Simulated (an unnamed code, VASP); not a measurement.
## GePt: VASP beside the unnamed code

Contents of POSCAR:

```
GePt
1.0
    3.1577030133      0.0000000000      0.0000000000
    0.0000000000      3.1577030133      0.0000000000
    0.0000000000      0.0000000000      3.1577030133
Ge Pt
1 1
Direct
    0.0000000000      0.0000000000      0.0000000000
    0.5000000000      0.5000000000      0.5000000000
```

Contents of INCAR.step1:

```
PREC = Accurate
ENCUT = 600
ISMEAR = 0
SIGMA = 0.1
LREAL = False
LASPH = True
NELM = 60
GGA = PE
ALGO = Normal
EDIFF = 1E-4
LWAVE = True
LCHARG = False
```

The input INCAR.step2:

```
PREC = Accurate
ENCUT = 600
EDIFF = 1E-6
ISMEAR = 0
SIGMA = 0.1
LREAL = False
LASPH = True
NELM = 60
ALGO = Normal
ISIF = 3
LWAVE = False
LCHARG = False
METAGGA = R2SCAN
LMIXTAU = True
IBRION = 2
NSW = 80
EDIFFG = -0.01
ISTART = 1
```

KPOINTS

```
regular mesh
0
Gamma
  14 14 14
```

Input for the unnamed code:

```yaml
crystal:
  lattice:
    - [3.1577030133, 0.0, 0.0]
    - [0.0, 3.1577030133, 0.0]
    - [0.0, 0.0, 3.1577030133]
  atoms:
    - { symbol: Ge, position: [0.0, 0.0, 0.0] }
    - { symbol: Pt, position: [0.5, 0.5, 0.5] }
basis:
  ecutwfc: 500
kpoints:
  mp_grid: { grid: [14, 14, 14] }
hamiltonian:
  xc: r2scan
scf:
  occupations: { method: gaussian, width: 0.1 }
output:
  forces: true
  stress: true
  eigenvalues: true
relax:
  adjacent_minimum: "off"
  f_tol: 0.01
  max_steps: 60
  cell: { stress_tol: 0.1 }
```

Alike in both runs: task relaxation of cell and atoms; functional r2SCAN; k mesh 14 × 14 × 14; occupations gaussian, width 0.1 eV; no spin polarisation.

```csv
,VASP,unnamed code
version,VASP 6.6.1,unnamed code
potentials or method,"VASP PAW PBE potentials, release 64 (Ge_d, Pt), cutoff 600 eV","scalar-relativistic, plane waves, PAW"
valence electrons in the cell,24,32
```

|  | VASP | unnamed code | unnamed code less VASP |
| --- | --- | --- | --- |
| gap on the k mesh at the Fermi level, each at its own relaxed structure (eV) | none | none | - |
| relaxed volume (Å³/atom) | 15.74 | 15.74 | 0.000 |
| relaxed length of the cell vector where the two differ most in proportion (Å) | 3.158 | 3.158 | 0.0000 |

VASP's potentials were made for PBE, not for r2SCAN. A gap of «none» marks a metal or a gap that the smearing closes. VASP's potentials hold 24 valence electrons a cell and the unnamed code's 32, so a difference there can come from the potentials and not from the codes.

Neither program's run includes spin-orbit coupling. Noted on VASP's run: the relaxation stopped at its first step, so nothing moved.
